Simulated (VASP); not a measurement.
RuC18, 19 atoms in the cell. The cell holds a slab with vacuum, 19 atoms: a = 7.398 Å, b = 7.398 Å, c = 13.000 Å, α = 90.00°, β = 90.00°, γ = 120.00°. 

```yaml
Program: VASP 6.6.1
Task: single point
Functional: PBE
Potentials_or_basis: VASP PAW PBE potentials, release 64 (C, Ru_pv)
Cutoff: 520 eV
k_mesh: 2 × 2 × 1
Occupations: gaussian, width 0.02 eV
Spin: no spin polarisation
Dipole_correction: no
Further_INCAR_settings: LREAL = Auto; ALGO = Normal; EDIFF = 1e-07; NBANDS = 58
```

Potentials or basis: VASP PAW PBE potentials, release 64 (C, Ru_pv).

The run is started by

```sh
$ cat potpaw_PBE.64/C/POTCAR potpaw_PBE.64/Ru_pv/POTCAR > POTCAR
$ mpirun -np 1 vasp_std > vasp.out
```

Hardware: 1 thread of AMD EPYC 9R45 96-Core Processor (Zen 5) (shared host).

Q: How long does it take, and how much memory?

A: Wall time 3.1 min on 1 thread of AMD EPYC 9R45 96-Core Processor (Zen 5), with other jobs on the host, peak memory 0.61 GiB. Counts: scf iterations 29, k points 4.
